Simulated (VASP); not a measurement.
HfSc: single point with LDA

HfSc:

```
CELL_PARAMETERS angstrom
3.26641 0.02038 0.04801
-1.61555 2.74346 -0.03313
0.07563 -0.01660 5.12128
ATOMIC_POSITIONS crystal
Hf 0.68045 0.33585 0.54887
Sc 0.34352 0.64883 0.98119
```

| Quantity | Value |
| --- | --- |
| Program | VASP 6.6.1 |
| Task | single point |
| Functional | LDA |
| Potentials or basis | VASP PAW LDA potentials, release 64 (Hf_pv, Sc_sv) |
| Cutoff | 520 eV |
| k mesh | 6 × 6 × 4 |
| Occupations | methfessel-paxton, width 0.05 eV |
| Spin | no spin polarisation |

```yaml
Pressure: -3.4 GPa
Largest_force: 1.471 eV/Å
Band_gap_on_the_k_mesh: zero (an odd number of electrons rules out a gap without spin polarisation)
```

Forces on the atoms (eV/Å):
```
Hf   0.197 -0.093 -1.455
Sc  -0.197  0.093  1.455
```

Stress tensor (GPa, compression positive):
```
-5.93 -1.35 -1.60
-1.35 -4.81  0.19
-1.60  0.19  0.63
```

Levels at points of the mesh, in eV from the Fermi level:
```csv
k point,band 7,band 8,band 9,band 10,band 11,band 12,band 13,band 14,band 15,band 16
"(0.00, 0.00, 0.00)",-27.16,-6.06,-2.51,0.60,1.15,1.64,1.68,1.94,2.67,2.93
"(0.50, 0.00, 0.00)",-27.23,-2.59,-1.61,-1.11,-0.29,1.04,1.37,2.38,4.25,5.26
"(0.00, 0.50, 0.00)",-27.27,-2.54,-1.65,-1.19,-0.07,1.02,1.40,2.61,4.32,5.30
"(0.50, 0.50, 0.00)",-27.25,-2.54,-1.61,-1.06,-0.18,1.20,1.36,2.16,4.25,5.30
"(0.00, 0.00, 0.50)",-27.16,-4.98,-3.43,-0.29,1.02,1.36,1.43,1.63,2.16,3.72
"(0.50, 0.00, 0.50)",-27.23,-2.60,-2.09,-0.56,0.23,1.24,1.92,2.23,3.62,4.30
"(0.00, 0.50, 0.50)",-27.27,-2.49,-2.00,-0.55,0.19,1.54,1.85,2.21,3.39,4.34
"(0.50, 0.50, 0.50)",-27.25,-2.59,-2.03,-0.47,0.20,1.59,1.79,2.10,3.50,4.24
```

Wall time 50 s on 1 thread of AMD EPYC 7R43 64-Core Processor (Zen 3), on a shared host, peak memory 0.16 GiB.

Caveat: the k points lie up to 0.37 Å⁻¹ apart, too coarse for converged energies and pressures of a metal; spin-orbit coupling is left out, which moves the levels of the heavy elements; forces of over 1 eV/Å act on the atoms, so gaps and moduli don't describe the material at rest.
